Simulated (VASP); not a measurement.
Here is a VASP 6.6.1 calculation.

File INCAR:

```
SYSTEM = Li27F28
PREC     = Accurate       ! precision mode
ENCUT    = 650            ! plane-wave cutoff, eV
EDIFF    = 1E-6           ! SCF threshold, eV
ISMEAR   = -1             ! smearing method
SIGMA    = 0.05           ! smearing width, eV
LREAL    = Auto         
LASPH    = .TRUE.         ! aspherical terms in the spheres
NELM     = 200            ! most SCF steps
ALGO     = Normal         ! electronic algorithm
ISIF     = 2              ! what is computed and relaxed
LWAVE    = .FALSE.        ! write WAVECAR
LCHARG   = .TRUE.         ! write CHGCAR
ISPIN    = 2              ! spin polarisation
MAGMOM   = 0.036 0.036 0.036 0.036 0.036 0.036 0.036 0.036 0.036 0.036 0.036 0.036 0.036 0.036 0.036 0.036 0.036 0.036 0.036 0.036 0.036 0.036 0.036 0.036 0.036 0.036 0.036 0.036 0.036 0.036 0.036 0.036 0.036 0.036 0.036 0.036 0.036 0.036 0.036 0.036 0.036 0.036 0.036 0.036 0.036 0.036 0.036 0.036 0.036 0.036 0.036 0.036 0.036 0.036 0.036 ! initial moments
LORBIT   = 11             ! projections on sites
GGA      = PS             ! functional
LELF     = .TRUE.         ! ELF
LVHAR    = .TRUE.       
NELECT   = 278.0        
ISYM     = 0            
NBANDS   = 176            ! bands
GGA_COMPAT= .FALSE.
```

The input KPOINTS:

```
Automatic mesh
0
Gamma
  1 1 1
  0.25 0.25 0.25
```

File POSCAR:

```
Li27F28
1.0
    0.0000000000      6.0113880000      6.0113880000
    6.0113880000      0.0000000000      6.0113880000
    6.0113880000      6.0113880000      0.0000000000
F Li
28 27
Direct
    0.5005990000      0.1659200000      0.1685010000
    0.1665510000      0.4984890000      0.5028830000
    0.5035240000      0.8294800000      0.1682540000
    0.5026020000      0.1664480000      0.8342680000
    0.8256690000      0.5050050000      0.5001440000
    0.4951000000      0.8382280000      0.8359130000
    0.1687410000      0.4956910000      0.1715090000
    0.5017890000      0.1699290000      0.4998340000
    0.8365250000      0.5016920000      0.1638180000
    0.1640710000      0.4971380000      0.8415180000
    0.5008790000      0.8367700000      0.4984800000
    0.8295520000      0.5004380000      0.8365850000
    0.1653510000      0.1708820000      0.4976640000
    0.5020430000      0.5020910000      0.1654920000
    0.8344470000      0.1671280000      0.4977340000
    0.1666840000      0.8371540000      0.4956020000
    0.5050750000      0.4989910000      0.8325250000
    0.8382570000      0.8330870000      0.4986290000
    0.1705700000      0.1622880000      0.1641060000
    0.8380880000      0.1631520000      0.1628440000
    0.1641190000      0.8374480000      0.1666020000
    0.1677300000      0.1677050000      0.8322290000
    0.5005900000      0.4977280000      0.4982220000
    0.8320130000      0.8346480000      0.1655400000
    0.8310080000      0.1675640000      0.8371390000
    0.1681650000      0.8300630000      0.8387210000
    0.8334970000      0.8361760000      0.8349380000
    0.4168060000      0.4134880000      0.4201120000
    0.0017500000      0.9983130000      0.9987100000
    0.6656400000      0.9995820000      0.9977160000
    0.9983920000      0.6648220000      0.9975060000
    0.0006520000      0.9987170000      0.6694970000
    0.3353040000      0.3344310000      0.3321010000
    0.6700250000      0.6670420000      0.9990590000
    0.6684300000      0.0038660000      0.6639780000
    0.9976180000      0.6635680000      0.6686840000
    0.6691220000      0.6638630000      0.6679050000
    0.9989230000      0.0025200000      0.3318500000
    0.3298930000      0.3394820000      0.9982100000
    0.6689890000      0.9980820000      0.3345200000
    0.9964230000      0.6697640000      0.3323440000
    0.3323790000      0.3314430000      0.6718830000
    0.6654840000      0.6662730000      0.3300120000
    0.0017920000      0.3332280000      0.9973740000
    0.3365290000      0.0005270000      0.3344300000
    0.6704200000      0.3331540000      0.9955220000
    0.9988890000      0.3328890000      0.6682070000
    0.3359250000      0.6661820000      0.3316350000
    0.6640110000      0.3392990000      0.6667730000
    0.3326180000      0.0030050000      0.0003900000
    0.9962470000      0.3354010000      0.3338860000
    0.3309790000      0.6673570000      0.0010800000
    0.3333780000      0.9996370000      0.6664130000
    0.6615790000      0.3348330000      0.3336380000
    0.3320360000      0.6687040000      0.6633640000
```

Potentials or basis: VASP PAW PBE potentials, release 64 (F, Li_sv).

Run with:

```console
$ cat potpaw_PBE.64/F/POTCAR potpaw_PBE.64/Li_sv/POTCAR > POTCAR
$ mpirun -np 1 vasp_std > vasp.out
```

Problem. What does it give for the largest force?

Solution. 12.097 eV/Å.

Problem. Estimate the net moment.

Solution. 0.00 μB per cell.

Forces in eV/Å, atoms in the order of the input:
```
F   -0.282 -0.154 -0.047
F    6.060 -5.948 -5.910
F    0.122 -0.191  0.318
F    0.134  0.166 -0.073
F   -0.167  0.209  0.100
F   -0.138  0.102  0.058
F   -0.069 -0.492 -0.009
F   -7.059  7.047 -6.845
F   -0.116  0.089  0.149
F    0.124 -0.115  0.149
F    0.016 -0.030 -0.188
F   -0.087  0.085  0.205
F   -0.057  0.054 -0.456
F   -5.289 -5.347  5.434
F    0.014  0.318  0.121
F    0.361  0.218 -0.032
F    0.109 -0.195 -0.174
F    0.093 -0.026 -0.124
F    0.211 -0.053  0.103
F   -0.044  0.027  0.109
F   -0.089 -0.174 -0.002
F    0.091  0.004 -0.294
F    6.646  6.438  6.618
F   -0.132  0.045  0.036
F   -0.286 -0.001  0.089
F   -0.107 -0.300 -0.034
F   -0.164  0.021  0.029
F    0.128 -2.314  0.466
Li   0.173  0.098  0.024
Li   0.224  0.040 -0.026
Li   0.144  0.186  0.000
Li  -0.078 -0.186  0.119
Li   0.200  0.205  0.160
Li   0.062 -0.129 -0.560
Li  -0.025 -0.488 -0.093
Li  -0.484 -0.089  0.136
Li   0.111 -0.137  0.040
Li  -0.062  0.044 -0.062
Li  -0.047  0.268  0.014
Li   0.449 -0.068  0.027
Li  -0.017  0.515  0.021
Li  -0.388 -0.339  0.304
Li   0.107  0.086 -0.383
Li   0.024  0.000 -0.165
Li  -0.031 -0.041  0.014
Li   0.555  0.068 -0.139
Li  -0.050 -0.037  0.515
Li  -0.255  0.181 -0.329
Li  -0.115 -0.423 -0.047
Li  -0.168  0.041 -0.077
Li   0.023  0.079  0.024
Li   0.020  0.556  0.106
Li   0.027  0.083  0.562
Li   0.033 -0.080 -0.069
Li  -0.454  0.084  0.087
```

Caveat: the cell carries a net charge on a neutralising background, which shifts energy and pressure; the PAW data sets were made with another functional, which shifts forces and pressure a little.

The PBEsol single point behind this (55 atoms in its input) needed 37 min on one MPI rank of Intel Xeon Platinum 8259CL (Skylake/Cascade Lake). The host was shared with other jobs.
